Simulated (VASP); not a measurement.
# ZnS (P6_3mc) in VASP: vibrations by perturbation theory with PBE

Aim: the vibrations by perturbation theory of ZnS with PBE.

Everything below comes from runs of VASP 6.6.1. Logs are shortened: lines on timing, memory, paths and dates and some standing lists are left out, and cuts for length are marked.

## (1) The cell of the first run

Symmetry: P6_3mc, No. 186, hexagonal system. Conventional cell: a = 3.845 Å, b = 3.845 Å, c = 6.305 Å, α = 90.00°, β = 90.00°, γ = 120.00°. Within 3.1 Å of Zn (site symmetry 3m) lie 4 S at 2.36 Å. S (site symmetry 3m) has 4 Zn at 2.36 Å within 3.1 Å.

## (2) Vibrations by perturbation theory, PBE

The input, INCAR:

```
SYSTEM = ZnS
  PREC = Accurate
  ENCUT = 520
  EDIFF = 1E-8
  ISMEAR = 0
  SIGMA = 0.05
  LREAL = .False.
  LASPH = .True.
  NELM = 100
  ALGO = Normal
  ISIF = 2
  LWAVE = .False.
  LCHARG = .False.
  GGA = PE
  NBANDS = 46
  IBRION = 8
  NSW = 1
  KPAR = 4
```

The input, KPOINTS:

```
regular mesh
0
Gamma
  12 12 2
  0 0 0
```

The input, POSCAR:

```
ZnS
1.0
    3.8454929876      0.0000000000      0.0000000000
   -1.9227464938      3.3302946173      0.0000000000
    0.0000000000      0.0000000000     12.6106666232
Zn S
4 4
Direct
    0.3333333333      0.6666666667      0.0026098951
    0.3333333333      0.6666666667      0.5026098951
    0.6666666667      0.3333333333      0.2526098951
    0.6666666667      0.3333333333      0.7526098951
    0.3333333333      0.6666666667      0.1898901049
    0.3333333333      0.6666666667      0.6898901049
    0.6666666667      0.3333333333      0.4398901049
    0.6666666667      0.3333333333      0.9398901049
```

Potentials or basis: VASP PAW PBE potentials, release 64 (Zn, S).

On the command line:

```
cat potpaw_PBE.64/Zn/POTCAR potpaw_PBE.64/S/POTCAR > POTCAR
mpirun -np 4 vasp_std > vasp.out
```

OUTCAR:

```text
SYSTEM = ZnS
   PREC = Accurate
   ENCUT = 520
   EDIFF = 1E-8
   ISMEAR = 0
   LREAL = .False.
   LASPH = .True.
   NELM = 100
   ISIF = 2
   GGA = PE
   IBRION = 8
   NSW = 1

 ion  position               nearest neighbor table
   1  0.333  0.667  0.003-   8 2.36   8 2.36   8 2.36   5 2.36
   2  0.333  0.667  0.503-   7 2.36   7 2.36   7 2.36   6 2.36
   3  0.667  0.333  0.253-   5 2.36   5 2.36   5 2.36   7 2.36
   4  0.667  0.333  0.753-   6 2.36   6 2.36   6 2.36   8 2.36
   5  0.333  0.667  0.190-   3 2.36   3 2.36   3 2.36   1 2.36
   6  0.333  0.667  0.690-   4 2.36   4 2.36   4 2.36   2 2.36
   7  0.667  0.333  0.440-   2 2.36   2 2.36   2 2.36   3 2.36
   8  0.667  0.333  0.940-   1 2.36   1 2.36   1 2.36   4 2.36
[... 7 lines left out ...]
 A1 = (   3.8454929876,   0.0000000000,   0.0000000000)
 A2 = (  -1.9227464938,   3.3302946173,   0.0000000000)
 A3 = (   0.0000000000,   0.0000000000,  12.6106666232)

Analysis of symmetry for initial positions (statically):
=====================================================================
 Subroutine PRICEL returns following result:

  LATTYP: Found a hexagonal cell.
 ALAT       =     3.8454929876
 C/A-ratio  =     1.6396683941

  Lattice vectors:

 A1 = (   3.8454929876,   0.0000000000,   0.0000000000)
 A2 = (  -1.9227464938,   3.3302946173,   0.0000000000)
 A3 = (   0.0000000000,   0.0000000000,   6.3053333116)

   2 primitive cells build up your supercell.

 Routine SETGRP: Setting up the symmetry group for a
 hexagonal supercell.

 Subroutine GETGRP returns: Found 12 space group operations
 (whereof  6 operations were pure point group operations)
 out of a pool of 24 trial point group operations.

The static configuration has the point symmetry C_3v.
[... 1422 lines left out ...]

 INTERNAL STRAIN TENSOR  FOR ION    5  DIRECTION 3   (eV/Angst):
 -----------------------------------------------------------------------------
     2.99147 -0.00000 -0.00000
    -0.00000  2.99147 -0.00000
     0.00000  0.00000 -5.38351

 INTERNAL STRAIN TENSOR FOR ION    8 for displacements in x,y,z  (eV/Angst):
          X           Y           Z          XY          YZ          ZX
  --------------------------------------------------------------------------------
  x     0.00000    -0.00000     0.00000     5.46547     0.00000     3.25322
  y     5.46547    -5.46547     0.00000     0.00000     2.74555     0.00000
  z     2.99147     2.99147    -5.38351     0.00000     0.00000     0.00000

 SECOND DERIVATIVES (NOT SYMMETRIZED)
 ------------------------------------
               1X          1Y          1Z          2X          2Y          2Z          3X          3Y          3Z          4X          4Y          4Z          5X          5Y          5Z          6X          6Y          6Z          7X          7Y          7Z          8X          8Y          8Z
  1X    -5.348402   -0.000000    0.000000    0.006380    0.000000   -0.000000   -0.094871    0.000000    0.000000   -0.093313    0.000000   -0.000000    0.311992    0.000000    0.000000    0.016797    0.000000    0.000000    0.050204    0.000000    0.000000    5.151213   -0.000000    0.000000
  1Y     0.000000   -5.348402    0.000000    0.000000    0.006380   -0.000000   -0.000000   -0.094871    0.000000    0.000000   -0.093313   -0.000000    0.000000    0.311992    0.000000   -0.000000    0.016797    0.000000    0.000000    0.050204    0.000000    0.000000    5.151213    0.000000
  1Z     0.000000    0.000000   -7.806544    0.000000    0.000000    0.804931    0.000000   -0.000000    0.871249    0.000000   -0.000000    0.920493    0.000000   -0.000000    4.229209    0.000000    0.000000   -0.696729   -0.000000    0.000000   -0.866154   -0.000000    0.000000    2.543546
  2X     0.006380    0.000000   -0.000000   -5.348402   -0.000000    0.000000   -0.093313    0.000000   -0.000000   -0.094871    0.000000    0.000000    0.016797    0.000000    0.000000    0.311992    0.000000    0.000000    5.151213   -0.000000    0.000000    0.050204    0.000000    0.000000
  2Y     0.000000    0.006380   -0.000000    0.000000   -5.348402    0.000000    0.000000   -0.093313   -0.000000   -0.000000   -0.094871    0.000000   -0.000000    0.016797    0.000000    0.000000    0.311992    0.000000    0.000000    5.151213    0.000000    0.000000    0.050204    0.000000
  2Z     0.000000    0.000000    0.804931    0.000000    0.000000   -7.806544    0.000000   -0.000000    0.920493    0.000000   -0.000000    0.871249    0.000000    0.000000   -0.696729    0.000000   -0.000000    4.229209   -0.000000    0.000000    2.543546   -0.000000    0.000000   -0.866154
  3X    -0.093313    0.000000    0.000000   -0.094871    0.000000    0.000000   -5.348402    0.000000    0.000000    0.006380    0.000000    0.000000    5.151213   -0.000000    0.000000    0.050204    0.000000    0.000000    0.311992    0.000000    0.000000    0.016797    0.000000    0.000000
  3Y     0.000000   -0.093313    0.000000    0.000000   -0.094871    0.000000    0.000000   -5.348402    0.000000    0.000000    0.006380    0.000000   -0.000000    5.151213   -0.000000    0.000000    0.050204   -0.000000    0.000000    0.311992    0.000000    0.000000    0.016797    0.000000
  3Z     0.000000    0.000000    0.920493    0.000000   -0.000000    0.871249    0.000000    0.000000   -7.806544    0.000000    0.000000    0.804931    0.000000    0.000000    2.543546    0.000000   -0.000000   -0.866154   -0.000000    0.000000    4.229209   -0.000000    0.000000   -0.696729
  4X    -0.094871    0.000000    0.000000   -0.093313    0.000000    0.000000    0.006380    0.000000    0.000000   -5.348402    0.000000    0.000000    0.050204    0.000000    0.000000    5.151213   -0.000000    0.000000    0.016797    0.000000    0.000000    0.311992    0.000000    0.000000
  4Y     0.000000   -0.094871    0.000000    0.000000   -0.093313    0.000000    0.000000    0.006380    0.000000    0.000000   -5.348402    0.000000    0.000000    0.050204   -0.000000   -0.000000    5.151213   -0.000000    0.000000    0.016797    0.000000    0.000000    0.311992    0.000000
  4Z     0.000000   -0.000000    0.871249    0.000000    0.000000    0.920493    0.000000    0.000000    0.804931    0.000000    0.000000   -7.806544    0.000000   -0.000000   -0.866154    0.000000    0.000000    2.543546   -0.000000    0.000000   -0.696729   -0.000000    0.000000    4.229209
  5X     0.300694   -0.000000    0.000000    0.014733    0.000000    0.000000    5.139387    0.000000    0.000000    0.050683    0.000000    0.000000   -6.063517   -0.000000    0.000000    0.014857    0.000000    0.000000    0.270501    0.000000    0.000000    0.272661   -0.000000   -0.000000
  5Y     0.000000    0.300694    0.000000    0.000000    0.014733   -0.000000   -0.000000    5.139387   -0.000000    0.000000    0.050683   -0.000000    0.000000   -6.063517    0.000000   -0.000000    0.014857    0.000000    0.000000    0.270501    0.000000    0.000000    0.272661   -0.000000
  5Z     0.000000    0.000000    4.189700    0.000000    0.000000   -0.625390    0.000000    0.000000    2.508885    0.000000    0.000000   -0.822291    0.000000    0.000000   -9.472307    0.000000    0.000000    0.852563    0.000000    0.000000    1.682066   -0.000000    0.000000    1.686774
  6X     0.014733    0.000000    0.000000    0.300694   -0.000000    0.000000    0.050683    0.000000    0.000000    5.139387    0.000000    0.000000    0.014857    0.000000    0.000000   -6.063517   -0.000000    0.000000    0.272661   -0.000000   -0.000000    0.270501    0.000000    0.000000
  6Y     0.000000    0.014733   -0.000000    0.000000    0.300694    0.000000    0.000000    0.050683   -0.000000   -0.000000    5.139387   -0.000000   -0.000000    0.014857    0.000000    0.000000   -6.063517    0.000000    0.000000    0.272661   -0.000000    0.000000    0.270501    0.000000
  6Z     0.000000    0.000000   -0.625390    0.000000    0.000000    4.189700    0.000000    0.000000   -0.822291    0.000000    0.000000    2.508885    0.000000    0.000000    0.852563    0.000000    0.000000   -9.472307   -0.000000    0.000000    1.686774    0.000000    0.000000    1.682066
  7X     0.050683    0.000000    0.000000    5.139387    0.000000    0.000000    0.300694   -0.000000    0.000000    0.014733    0.000000    0.000000    0.272661    0.000000    0.000000    0.270501    0.000000    0.000000   -6.063517   -0.000000    0.000000    0.014857    0.000000   -0.000000
  7Y    -0.000000    0.050683    0.000000    0.000000    5.139387    0.000000    0.000000    0.300694    0.000000    0.000000    0.014733    0.000000   -0.000000    0.272661    0.000000    0.000000    0.270501    0.000000    0.000000   -6.063517    0.000000    0.000000    0.014857   -0.000000
  7Z     0.000000    0.000000   -0.822291   -0.000000   -0.000000    2.508885    0.000000    0.000000    4.189700    0.000000    0.000000   -0.625390    0.000000    0.000000    1.686774    0.000000   -0.000000    1.682066    0.000000    0.000000   -9.472307    0.000000    0.000000    0.852563
  8X     5.139387    0.000000    0.000000    0.050683    0.000000    0.000000    0.014733    0.000000    0.000000    0.300694   -0.000000    0.000000    0.270501    0.000000    0.000000    0.272661    0.000000    0.000000    0.014857    0.000000   -0.000000   -6.063517   -0.000000    0.000000
  8Y     0.000000    5.139387    0.000000   -0.000000    0.050683    0.000000    0.000000    0.014733    0.000000    0.000000    0.300694    0.000000    0.000000    0.270501    0.000000   -0.000000    0.272661    0.000000    0.000000    0.014857   -0.000000    0.000000   -6.063517    0.000000
  8Z    -0.000000   -0.000000    2.508885    0.000000    0.000000   -0.822291    0.000000    0.000000   -0.625390    0.000000    0.000000    4.189700    0.000000   -0.000000    1.682066    0.000000    0.000000    1.686774    0.000000    0.000000    0.852563    0.000000    0.000000   -9.472307

 Eigenvectors and eigenvalues of the dynamical matrix
 ----------------------------------------------------

   1 f  =    9.730589 THz    61.139092 2PiTHz  324.577504 cm-1    40.242464 meV
             X         Y         Z           dx          dy          dz
     -0.000000  2.220196  0.032913     0.000000   -0.000000    0.199299
     -0.000000  2.220196  6.338246     0.000000   -0.000000   -0.199299
      1.922746  1.110098  3.185579     0.000000   -0.000000   -0.249288
      1.922746  1.110098  9.490912     0.000000    0.000000    0.249288
     -0.000000  2.220196  2.394641     0.000000   -0.000000   -0.043551
     -0.000000  2.220196  8.699974    -0.000000   -0.000000    0.043551
      1.922746  1.110098  5.547307    -0.000000    0.000000    0.629475
      1.922746  1.110098 11.852641    -0.000000    0.000000   -0.629475
[... 243 lines left out ...]
  24 f/i=    0.014197 THz     0.089201 2PiTHz    0.473556 cm-1     0.058713 meV
             X         Y         Z           dx          dy          dz
     -0.000000  2.220196  0.032913    -0.000000   -0.000000    0.410091
     -0.000000  2.220196  6.338246    -0.000000   -0.000000    0.410091
      1.922746  1.110098  3.185579    -0.000000   -0.000000    0.410091
      1.922746  1.110098  9.490912    -0.000000   -0.000000    0.410091
     -0.000000  2.220196  2.394641    -0.000000   -0.000000    0.286052
     -0.000000  2.220196  8.699974    -0.000000   -0.000000    0.286052
      1.922746  1.110098  5.547307    -0.000000   -0.000000    0.286052
      1.922746  1.110098 11.852641    -0.000000   -0.000000    0.286052

--------------------------------------------------------------------------------------------------------

 ELASTIC MODULI CONTR FROM IONIC RELAXATION (kBar)
 Direction    XX          YY          ZZ          XY          YZ          ZX
 --------------------------------------------------------------------------------
 XX        -248.4528    111.7066    122.7167     -0.0000      0.0000      0.0000
 YY         111.7066   -248.4528    122.7167      0.0000      0.0000     -0.0000
 ZZ         122.7167    122.7167   -220.2532     -0.0000     -0.0000      0.0000
 XY          -0.0000      0.0000     -0.0000   -180.0797     -0.0000     -0.0000
 YZ          -0.0000     -0.0000     -0.0000     -0.0000    -58.8214      0.0000
 ZX           0.0000     -0.0000      0.0000     -0.0000      0.0000    -72.0742
 --------------------------------------------------------------------------------
```

Wall time 16 min (4 MPI ranks of Intel Xeon Platinum 8488C (Sapphire Rapids), shared host); peak memory 1.9 GiB.

Results:

| Item | Value |
| --- | --- |
| Highest phonon frequency at Γ, LO-TO splitting left out | 325 cm⁻¹ |

Phonon frequencies in cm⁻¹ (negative: imaginary):
```csv
q point,frequencies
"(0.000, 0.000, 0.000)",0 0 0 57 57 57 57 71 71 134 134 186 257 264 264 266 266 266 266 269 269 322 325 325
```
